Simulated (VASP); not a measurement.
InSe: relaxation of cell and atoms with PBE+D4

Crystal: InSe.

```xyz
8
Lattice="4.0473 0.0000 0.0000 -2.0237 3.5051 0.0000 0.0000 0.0000 18.0521" Properties=species:S:1:pos:R:3 pbc="T T T"
In    0.0000    2.3367    1.3971
In    0.0000    2.3367   16.6550
In    0.0000    0.0000    7.6289
In    0.0000    0.0000   10.4231
Se    0.0000    2.3367    6.3721
Se    0.0000    2.3367   11.6800
Se    2.0237    1.1684    2.6537
Se    2.0237    1.1684   15.3984
```

```
Program                : VASP 6.6.1
Task                   : relaxation of cell and atoms
Functional             : PBE
Dispersion             : D4
Potentials or basis    : VASP PAW PBE potentials, release 64 (In_d, Se)
Cutoff                 : 600 eV
k mesh                 : 8 × 8 × 2
Occupations            : fermi-dirac, width 0.05 eV
Spin                   : no spin polarisation
Dipole correction      : no
Further INCAR settings : ALGO = Normal; EDIFF = 1e-06; IBRION = 2; EDIFFG = -0.01; NSW = 60; ISIF = 3
```

```yaml
Relaxed_volume: 29.32 Å³/atom
Relaxed_cell: a = 4.037 Å, b = 4.037 Å, c = 16.619 Å, α = 90.00°, β = 90.00°, γ = 120.00°
Space_group_after_relaxing_to_0.1_Å: P-6m2 (No. 187)
Energy_gained_by_relaxing: 19.2 meV/atom
Ionic_steps: 20
Pressure_after_relaxing: 0.0 GPa
Largest_force_after_relaxing: 0.007 eV/Å
Band_gap_on_the_k_mesh: 0.28 eV
Dispersion_energy_per_atom: -0.325 eV
```

Forces in eV/Å, atoms in the order of the input:
```
In   0.000  0.000  0.002
In   0.000  0.000 -0.002
In   0.000  0.000 -0.001
In   0.000  0.000  0.001
Se   0.000  0.000 -0.006
Se   0.000  0.000  0.006
Se   0.000  0.000  0.007
Se   0.000  0.000 -0.007
```

Step by step:
```tsv
step	energy change (eV)	largest force (eV/Å)	pressure (GPa)	volume (Å³)
1	0.0000	0.2577	-0.09	256.09
2	-0.0124	0.1558	-0.28	255.44
3	-0.0150	0.1695	-0.40	255.06
4	-0.0242	0.1664	-0.16	252.82
5	-0.0341	0.1589	0.32	248.19
6	-0.0446	0.1278	0.16	247.82
7	-0.0619	0.0602	-0.23	246.83
8	-0.0538	0.1820	-0.96	244.86
9	-0.0654	0.0585	-0.50	246.14
10	-0.0707	0.0581	-0.50	245.45
11	-0.0858	0.0572	-0.44	243.40
12	-0.1114	0.0614	-0.33	239.30
13	-0.1316	0.1107	0.13	231.11
14	-0.1322	0.0899	-0.01	233.18
15	-0.1445	0.0748	0.01	233.16
16	-0.1494	0.1201	0.04	233.12
17	-0.1494	0.1352	0.04	233.12
18	-0.1520	0.0690	0.11	233.30
19	-0.1528	0.0290	0.16	233.51
20	-0.1532	0.0071	-0.04	234.52
```

Final structure:
```xyz
8
Lattice="4.0366 0.0000 0.0000 -2.0183 3.4958 0.0000 0.0000 0.0000 16.6195" Properties=species:S:1:pos:R:3 pbc="T T T"
In    0.0000    2.3305    1.3961
In    0.0000    2.3305   15.2234
In    0.0000    0.0000    6.9136
In    0.0000    0.0000    9.7059
Se    0.0000    2.3305    5.6291
Se    0.0000    2.3305   10.9904
Se    2.0183    1.1653    2.6822
Se    2.0183    1.1653   13.9373
```

Levels at points of the mesh, in eV from the valence-band top:
```csv
k point,band 34,band 35,band 36,band 37,band 38,band 39,band 40,band 41,band 42,band 43
"(0.00, 0.00, 0.00)",-1.24,-1.24,-1.17,-1.17,0.00,0.28,1.68,2.00,2.08,4.14
"(0.50, 0.00, 0.00)",-2.23,-2.22,-2.02,-1.86,-1.59,1.24,1.27,1.72,1.74,3.35
"(0.00, 0.00, 0.50)",-1.20,-1.20,-1.20,-0.98,-0.94,1.11,1.20,2.06,2.09,4.18
"(0.50, 0.00, 0.50)",-2.42,-2.10,-2.10,-1.70,-1.55,1.09,1.20,1.68,2.04,3.20
```

Run time: 30 min on 1 thread of Intel(R) Xeon(R) 6975P-C (Granite Rapids) (shared host), peak memory 0.56 GiB.

Caveat: spin-orbit coupling is left out, which moves the levels of the heavy elements.
